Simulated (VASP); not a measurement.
# C in VASP: further runs, part 2 of 2

VASP 6.6.1. Earlier steps stand in the parts before.

## Step 3: Single point, PBE+D3(BJ) (layers slid over each other)

File INCAR:

```
SYSTEM = C
ALGO = Normal ; DIPOL = 0.5 0.5 0.386
EDIFF = 1E-6 ; ENCUT = 520
GGA = PE ; GGA_COMPAT = .FALSE.
IDIPOL = 3 ; ISIF = 2
ISMEAR = 0 ; IVDW = 12
LASPH = .TRUE. ; LCHARG = .TRUE.
LDIPOL = .TRUE. ; LELF = .TRUE.
LREAL = .FALSE. ; LVACPOTAV = .TRUE.
LVHAR = .TRUE. ; LWAVE = .FALSE.
NBANDS = 16 ; NELM = 120
NELMDL = -8 ; PREC = Accurate
SIGMA = 0.1
```

File KPOINTS:

```
k-points
0
G
  15 15 1
  0 0 0
```

File POSCAR:

```
C
1.0
    2.4657005876      0.0000000000      0.0000000000
   -1.2328502938      2.1353593470      0.0000000000
    0.0000000000      0.0000000000     17.5000000000
C
4
Direct
    0.3333333333      0.6666666667      0.2571428571
    0.6666666667      0.3333333333      0.2571428571
    0.6666666667      0.3333333333      0.5148571429
    0.3333333333      0.6666666667      0.5148571429
```

Potentials or basis: VASP PAW PBE potentials, release 64 (C).

The run is started by

```bash
> cat potpaw_PBE.64/C/POTCAR > POTCAR
> mpirun -np 1 vasp_std > vasp.out
```

OUTCAR:

```text
SYSTEM = C
   EDIFF = 1E-6
   ENCUT = 520
   GGA = PE
   ISIF = 2
   ISMEAR = 0
   IVDW = 12
   LASPH = .TRUE.
   LREAL = .FALSE.
   NELM = 120
   NELMDL = -8
   PREC = Accurate
 IVDW          = 12

 ion  position               nearest neighbor table
   1  0.333  0.667  0.257-   2 1.42   2 1.42   2 1.42
   2  0.667  0.333  0.257-   1 1.42   1 1.42   1 1.42
   3  0.667  0.333  0.515-   4 1.42   4 1.42   4 1.42
   4  0.333  0.667  0.515-   3 1.42   3 1.42   3 1.42

  LATTYP: Found a hexagonal cell.
 ALAT       =     2.4657005876
 C/A-ratio  =     7.0973743073

  Lattice vectors:

 A1 = (   2.4657005876,   0.0000000000,   0.0000000000)
 A2 = (  -1.2328502938,   2.1353593470,   0.0000000000)
 A3 = (   0.0000000000,   0.0000000000,  17.5000000000)

Analysis of symmetry for initial positions (statically):
=====================================================================
 Subroutine PRICEL returns:
 Original cell was already a primitive cell.

 Routine SETGRP: Setting up the symmetry group for a
 hexagonal supercell.

 Subroutine GETGRP returns: Found 24 space group operations
 (whereof 12 operations were pure point group operations)
 out of a pool of 24 trial point group operations.

The static configuration has the point symmetry C_6v.
 The point group associated with its full space group is D_6h.

Analysis of symmetry for dynamics (positions and initial velocities):
=====================================================================
 Subroutine PRICEL returns:
 Original cell was already a primitive cell.

 Routine SETGRP: Setting up the symmetry group for a
 hexagonal supercell.

 Subroutine GETGRP returns: Found 24 space group operations
 (whereof 12 operations were pure point group operations)
 out of a pool of 24 trial point group operations.

The dynamic configuration has the point symmetry C_6v.
 The point group associated with its full space group is D_6h.

 Subroutine INISYM returns: Found 24 space group operations
 (whereof 12 operations are pure point group operations),
 and found     1 'primitive' translations

----------------------------------------------------------------------------------------

                                     Primitive cell

  volume of cell :      92.1402

  direct lattice vectors                    reciprocal lattice vectors
     2.465700588  0.000000000  0.000000000     0.405564246  0.234152627  0.000000000
    -1.232850294  2.135359347  0.000000000     0.000000000  0.468305253  0.000000000
     0.000000000  0.000000000 17.500000000     0.000000000  0.000000000  0.057142857

  length of vectors
     2.465700588  2.465700588 17.500000000     0.468305253  0.468305253  0.057142857

  position of ions in fractional coordinates (direct lattice)
     0.333333333  0.666666667  0.257142857
     0.666666667  0.333333333  0.257142857
     0.666666667  0.333333333  0.514857143
     0.333333333  0.666666667  0.514857143

  ion indices of the primitive-cell ions
   primitive index   ion index
                 1           1
                 2           2
                 3           3
                 4           4

----------------------------------------------------------------------------------------

 KPOINTS: k-points

Automatic generation of k-mesh.
 Grid dimensions read from file:
 generate k-points for:   15   15    1
[... 45 lines left out ...]
 [... further k-points ...]
   k-points           NKPTS =     27   k-points in BZ     NKDIM =     27   number of bands    NBANDS=     16
   number of dos      NEDOS =    301   number of ions     NIONS =      4
   total plane-waves  NPLWV =  45360
   dimension x,y,z NGX =    18 NGY =   18 NGZ =  140
   dimension x,y,z NGXF=    36 NGYF=   36 NGZF=  280
   ions per type =               4
   NGX,Y,Z   is equivalent  to a cutoff of  12.14, 12.14, 13.30 a.u.
   NGXF,Y,Z  is equivalent  to a cutoff of  24.27, 24.27, 26.60 a.u.
 SYSTEM =  C
   PREC   = accura    normal or accurate (medium, high low for compatibility)
   ISTART =      0    job   : 0-new  1-cont  2-samecut
   ICHARG =      2    charge: 1-file 2-atom 10-const
   ISPIN  =      1    spin polarized calculation?
   LNONCOLLINEAR =      F non collinear calculations
   LSORBIT =      F    spin-orbit coupling
   LASPH  =      T    aspherical Exc in radial PAW
   ENCUT  =  520.0 eV  38.22 Ry    6.18 a.u.   4.58  4.58 32.54*2*pi/ulx,y,z
   NELM   =    120;   NELMIN=  2; NELMDL= -8     # of ELM steps
   EDIFF  = 0.1E-05   stopping-criterion for ELM
   LREAL  =      F    real-space projection
   EDIFFG = 0.1E-04   stopping-criterion for IOM
   NSW    =      0    number of steps for IOM
   IBRION =     -1    ionic relax: 0-MD 1-quasi-New 2-CG
   NFREE  =      0    steps in history (QN), initial steepest desc. (CG)
   ISIF   =      2    stress and relaxation
   ISYM   =      2    0-nonsym 1-usesym 2-fastsym
   POTIM  = 0.5000    time-step for ionic-motion
   TEBEG  =    0.0;   TEEND  =   0.0 temperature during run
   PSTRESS=    0.0 pullay stress
   NELECT =      16.0000    total number of electrons
   NUPDOWN=      -1.0000    fix difference up-down
   EMIN   =  10.00;   EMAX   =-10.00  energy-range for DOS
   EFERMI =   0.00;   METHOD = LEGACY
   ISMEAR =     0;   SIGMA  =   0.10  broadening in eV -4-tet -1-fermi 0-gaus
   EFERMI_NEDOS =   21; number of points for ismear=-14 and -15
   IALGO  =     38    algorithm
   IMIX   =      4    mixing-type and parameters
     AMIX     =   0.40;   BMIX     =  1.00
     AMIX_MAG =   1.60;   BMIX_MAG =  1.00
  volume/ion in A,a.u.               =      23.04       155.45
  Fermi-wavevector in a.u.,A,eV,Ry     =   0.913338  1.725959 11.349803  0.834187
  Thomas-Fermi vector in A             =   2.037838
   LORBIT       =      0    0 simple, 1 ext, 2 COOP (PROOUT), +10 PAW based schemes
   GGA     = PE    functional components
   LHFCALC =     F    Hartree Fock is set to
   AEXX    =    0.0000 exact exchange contribution
   IVDW    =    12    specifies the selected vdW correction
   LEPSILON=     F    determine dielectric tensor
   LRPA    =     F    only Hartree local field effects (RPA)
 non-spin polarized calculation
 Gauss-broadening in eV      SIGMA  =   0.10
  energy-cutoff  :      520.00
  volume of cell :       92.14
 maximum number of plane-waves:      2521
   NGX =  9   NGY =  9   NGZ = 65

 dipolmoment           0.000000      0.000000      0.000005 electrons x Angstroem

 number of electron      15.9999997 magnetization

 dipolmoment           0.000000      0.000000     -0.000000 electrons x Angstroem

 Free energy of the ion-electron system (eV)
  ---------------------------------------------------
  ext. energy  EPLUGINS =         0.00000000
  ---------------------------------------------------
  free energy    TOTEN  =       -36.89992662 eV

  energy without entropy =      -36.89824524  energy(sigma->0) =      -36.89908593

 E-fermi :  -0.8113     XC(G=0):  -4.6062

 val. band max:       -0.8533042858   @ k =   0.3333   0.3333   0.0000
 cond. band min:      -0.7692730103   @ k =   0.3333   0.3333   0.0000
 fundamental gap:      0.0840312754
 Fermi energy:        -0.8112886478

 k-point     1 :       0.0000    0.0000    0.0000
  band No.  band energies     occupation
      1     -20.3411      2.00000
      2     -20.3311      2.00000
      3      -8.5124      2.00000
      4      -8.3488      2.00000
      5      -3.8570      2.00000
      6      -3.8570      2.00000
[... 433 lines left out ...]
      3     -13.4995      2.00000
      4     -13.4946      2.00000
      5      -9.6596      2.00000
      6      -9.6569      2.00000
[... 8 lines left out ...]
     15      10.8017      0.00000
     16      11.1316      0.00000

 [... further k-points ...]

------------------------ aborting loop because EDIFF is reached ----------------------------------------

 Edisp (eV)   -0.40132

 E8    (eV) :    -0.1190

  FORCE on cell =-STRESS in cart. coord.  units (eV):
  Direction    XX          YY          ZZ          XY          YZ          ZX
  --------------------------------------------------------------------------------------
  -------------------------------------------------------------------------------------
  Total       0.15836     0.15836    -0.20611    -0.00000     0.00000     0.00000
  in kB       2.75361     2.75361    -3.58386    -0.00000     0.00000     0.00000
  external pressure =        0.64 kB  Pullay stress =        0.00 kB

 VOLUME and BASIS-vectors are now :
 -----------------------------------------------------------------------------
  energy-cutoff  :      520.00
  volume of cell :       92.14
      direct lattice vectors                 reciprocal lattice vectors
     2.465700588  0.000000000  0.000000000     0.405564246  0.234152627  0.000000000
    -1.232850294  2.135359347  0.000000000     0.000000000  0.468305253  0.000000000
     0.000000000  0.000000000 17.500000000     0.000000000  0.000000000  0.057142857

 POSITION                                       TOTAL-FORCE (eV/Angst)
 -----------------------------------------------------------------------------------
     -0.00000      1.42357      4.50000         0.000000      0.000000      0.020009
      1.23285      0.71179      4.50000        -0.000000      0.000000      0.020009
      1.23285      0.71179      9.01000        -0.000000     -0.000000     -0.020009
     -0.00000      1.42357      9.01000         0.000000      0.000000     -0.020009
 -----------------------------------------------------------------------------------
    total drift:                                0.000000      0.000000     -0.000006

  FREE ENERGIE OF THE ION-ELECTRON SYSTEM (eV)
  ---------------------------------------------------
  free  energy   TOTEN  =       -37.3012439898 eV

  energy  without entropy=      -37.2995626097  energy(sigma->0) =      -37.30040330

 vacuum level on the upper side and lower side of the slab         3.433         3.433
```

Run time: 95 s. Hardware: 1 thread of Intel Xeon 8481C, shared host; peak memory 0.21 GiB.

Results:

```yaml
Free_energy: -37.3012 eV
Largest_force: 0.020 eV/Å
Dispersion_energy_per_atom: -0.100 eV
```

Forces on the atoms (eV/Å):
```
C    0.000  0.000  0.020
C    0.000  0.000  0.020
C    0.000  0.000 -0.020
C    0.000  0.000 -0.020
```

Caveat: the cell differs from its parent crystal (layers slid over each other).

## Step 4: Single point, PBE+D3(BJ) (layers slid over each other)

File INCAR:

```
PREC = Accurate ; ENCUT = 520
EDIFF = 1E-6 ; ISMEAR = 0
SIGMA = 0.1 ; LREAL = False
LASPH = True ; NELM = 120
ALGO = Normal ; ISIF = 2
LWAVE = False ; LCHARG = False
LDIPOL = True ; IDIPOL = 3
DIPOL = 0.5 0.5 0.369 ; GGA = PE
IVDW = 12 ; NBANDS = 16
GGA_COMPAT = False ; NELMDL = -8
```

File KPOINTS:

```
regular mesh
0
Gamma
  15 15 1
```

Changes to POSCAR since step 3:

```diff
@@ -10,3 +10,3 @@
     0.6666666667      0.3333333333      0.2571428571
-    0.6666666667      0.3333333333      0.5148571429
-    0.3333333333      0.6666666667      0.5148571429
+    0.6666666667      0.3333333333      0.4805714286
+    0.3333333333      0.6666666667      0.4805714286
```

The run is started by

```bash
> cat potpaw_PBE.64/C/POTCAR > POTCAR
> mpirun -np 1 vasp_std > vasp.out
```

Wall time 54 s (1 thread of Intel Xeon 8481C, shared host); peak memory 0.21 GiB.

The run converged. Its results:

| Property | Result |
| --- | --- |
| Free energy | -37.3290 eV |
| Largest force | 0.023 eV/Å |
| Dispersion energy per atom | -0.108 eV |

Forces on the atoms (eV/Å):
```
C    0.000  0.000  0.023
C    0.000  0.000  0.023
C    0.000  0.000 -0.023
C    0.000  0.000 -0.023
```

Caveat: the cell differs from its parent crystal (layers slid over each other).

## Step 5: Single point, PBE+D3(BJ) (layers slid over each other)

File INCAR:

```
SYSTEM = C
ALGO = Normal
DIPOL = 0.5 0.5 0.342
EDIFF = 1E-6
ENCUT = 520
GGA = PE
GGA_COMPAT = .False.
IDIPOL = 3
ISIF = 2
ISMEAR = 0
IVDW = 12
LASPH = .True.
LCHARG = .True.
LDIPOL = .True.
LELF = .True.
LREAL = .False.
LVACPOTAV = .True.
LVHAR = .True.
LWAVE = .False.
NBANDS = 16
NELM = 120
NELMDL = -8
PREC = Accurate
SIGMA = 0.1
```

File KPOINTS:

```
k-points
0
Gamma
  15 15 1
  0 0 0
```

Changes to POSCAR since step 4:

```diff
@@ -10,3 +10,3 @@
     0.6666666667      0.3333333333      0.2571428571
-    0.6666666667      0.3333333333      0.4805714286
-    0.3333333333      0.6666666667      0.4805714286
+    0.6666666667      0.3333333333      0.4274285714
+    0.3333333333      0.6666666667      0.4274285714
```

The run is started by

```bash
> cat potpaw_PBE.64/C/POTCAR > POTCAR
> mpirun -np 1 vasp_std > vasp.out
```

It took 71 s on 1 thread of Intel Xeon 8481C, shared host; peak memory 0.21 GiB.

It converged, with:

* Free energy: -37.2194 eV
* Largest force: 0.298 eV/Å
* Dispersion energy per atom: -0.130 eV

Forces on the atoms (eV/Å):
```
C    0.000  0.000 -0.298
C    0.000  0.000 -0.298
C    0.000  0.000  0.298
C    0.000  0.000  0.298
```

Caveat: the cell differs from its parent crystal (layers slid over each other).

## Step 6: Summary

| cell | largest force (eV/Å) |
| --- | --- |
| as given, atomic positions A | 0.01 |
| as given, atomic positions B | 0.02 |
| as given, atomic positions C | 0.02 |
| as given, atomic positions D | 0.30 |

Alike in all rows: task single point; level PBE+D3(BJ); potentials or basis VASP PAW PBE potentials, release 64 (C); no spin polarisation; k mesh 15 × 15 × 1; cutoff (eV) 520; smearing gaussian 0.1 eV.

Absolute energies hang on the potentials; compare differences alone.
